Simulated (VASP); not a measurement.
Here is a VASP 6.6.1 calculation.

File INCAR:

```
SYSTEM = Ba2SiSb8P4
PREC = Accurate
ENCUT = 520
EDIFF = 1E-7
ISMEAR = 1
SIGMA = 0.15
LREAL = Auto
LASPH = .True.
NELM = 100
ALGO = Normal
ISIF = 2
LWAVE = .False.
LCHARG = .False.
GGA = PE
NBANDS = 55
```

The input KPOINTS:

```
Automatic mesh
0
Gamma
  3 2 3
  0 0 0
```

Contents of POSCAR:

```
Ba2SiSb8P4
1.0
   -3.6772470000      4.8108370000      0.0219370000
    3.5895390000     -0.0104210000     11.8124430000
    3.6815150000      4.8139740000     -0.0316710000
P Ba Sb Si
4 2 8 1
Direct
    0.2891017138      0.5948646446      0.9588181953
    0.9704393837      0.9227113706      0.2810141645
    0.7105765745      0.4210826169      0.0528663067
    0.0396928430      0.0700704736      0.7030159296
    0.1083974203      0.2491652798      0.1537235621
    0.8594954625      0.7463267026      0.8767448470
    0.1080837068      0.5981202280      0.4012545383
    0.4978059373      0.5950466573      0.5041865119
    0.5128679316      0.9045470496      0.4732799271
    0.3987959737      0.9074326836      0.1262744523
    0.8864639771      0.4124306781      0.5958522501
    0.5176890895      0.4040348562      0.5050441945
    0.4890356387      0.0905706746      0.5371445903
    0.6067271872      0.1042194750      0.8728294897
    0.7994374400      0.9730974542      0.0065192360
```

Potentials or basis: VASP PAW PBE potentials, release 64 (P, Ba_sv, Sb, Si).

Run with:

```sh
$ cat potpaw_PBE.64/P/POTCAR potpaw_PBE.64/Ba_sv/POTCAR potpaw_PBE.64/Sb/POTCAR potpaw_PBE.64/Si/POTCAR > POTCAR
$ mpirun -np 1 vasp_std > vasp.out
```

Question: Estimate the largest force.

Answer: 9.618 eV/Å.

Question: Predict the pressure.

Answer: 19.5 GPa.

Stress tensor (GPa, compression positive):
```
15.05 -1.94 -0.16
-1.94 21.74 -0.69
-0.16 -0.69 21.75
```

Caveat: the k points lie up to 0.37 Å⁻¹ apart.

The PBE single point behind this (15 atoms in its input) took 4.5 min (wall time) on one MPI rank of AMD EPYC 9R45 (Zen 5). The host was shared with other jobs.
